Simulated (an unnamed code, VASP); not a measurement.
## FeNi3 in VASP and in the unnamed code

File INCAR:

```
SYSTEM = FeNi3
PREC     = Accurate       ! precision mode
ENCUT    = 520            ! plane-wave cutoff, eV
EDIFF    = 1E-6           ! SCF threshold, eV
ISMEAR   = 0              ! smearing method
SIGMA    = 0.1            ! smearing width, eV
LREAL    = .False.        ! projectors in reciprocal space
LASPH    = .True.         ! aspherical terms in the spheres
NELM     = 150            ! most SCF steps
ALGO     = Normal         ! electronic algorithm
ISIF     = 2              ! what is computed and relaxed
LWAVE    = .False.        ! write WAVECAR
LCHARG   = .False.        ! write CHGCAR
ISPIN    = 2              ! spin polarisation
MAGMOM   = 3.2 0.75 0.75 0.75 ! initial moments
LORBIT   = 11             ! projections on sites
LMAXMIX  = 4              ! l up to which the mixer works
GGA      = PE             ! functional
NBANDS   = 31             ! bands
```

File KPOINTS:

```
regular mesh
0
Gamma
  12 12 12
  0 0 0
```

File POSCAR:

```
FeNi3
1.0
    3.4728306444      0.0000000000      0.0000000000
    0.0000000000      3.4728306444      0.0000000000
    0.0000000000      0.0000000000      3.4728306444
Fe Ni
1 3
Direct
    0.0000000000      0.0000000000      0.0000000000
    0.0000000000      0.5000000000      0.5000000000
    0.5000000000      0.5000000000      0.0000000000
    0.5000000000      0.0000000000      0.5000000000
```

Input for the unnamed code:

```yaml
crystal:
  lattice:
    - [3.4728306444, 0.0, 0.0]
    - [0.0, 3.4728306444, 0.0]
    - [0.0, 0.0, 3.4728306444]
  atoms:
    - { symbol: Fe, position: [0.0, 0.0, 0.0], spin: 3.2 }
    - { symbol: Ni, position: [0.0, 0.5, 0.5], spin: 0.75 }
    - { symbol: Ni, position: [0.5, 0.5, 0.0], spin: 0.75 }
    - { symbol: Ni, position: [0.5, 0.0, 0.5], spin: 0.75 }
basis:
  ecutwfc: 420
kpoints:
  mp_grid: { grid: [12, 12, 12] }
hamiltonian:
  xc: pbe
scf:
  occupations: { method: gaussian, width: 0.1 }
output:
  forces: true
  stress: true
  eigenvalues: true
  populations: true
magnetization:
  spin_polarized: true
```

Change from the starting cell: equal strain along all axes, cell held, atoms relaxed: -2.0 %.

Alike in both runs: task single point; functional PBE; k mesh 12 × 12 × 12; occupations gaussian, width 0.1 eV; collinear spin.

```csv
,VASP,unnamed code
version,VASP 6.6.1,unnamed code
potentials or method,"VASP PAW PBE potentials, release 64 (Fe, Ni)","scalar-relativistic, plane waves, PAW"
plane-wave cutoff (eV),520,420
valence electrons in the cell,38,70
```

VASP gave:

| Property | Result |
| --- | --- |
| gap on the k mesh at the Fermi level (eV) | none |
| pressure (GPa) | 13.5 |
| net moment per atom (μB) | 1.18 |
| size of the moment on the site where the two differ most (μB) | 0.63 |

**Question.** Estimate the unnamed code's values.

**Answer.** gap on the k mesh at the Fermi level (eV): none; pressure (GPa): 13.8; net moment per atom (μB): 1.19; size of the moment on the site where the two differ most (μB): 0.69.

Site moments also hang on the region over which each program counts them. A gap of «none» marks a metal or a gap that the smearing closes. VASP's potentials hold 38 valence electrons a cell and the unnamed code's 70, so a difference there can come from the potentials and not from the codes.
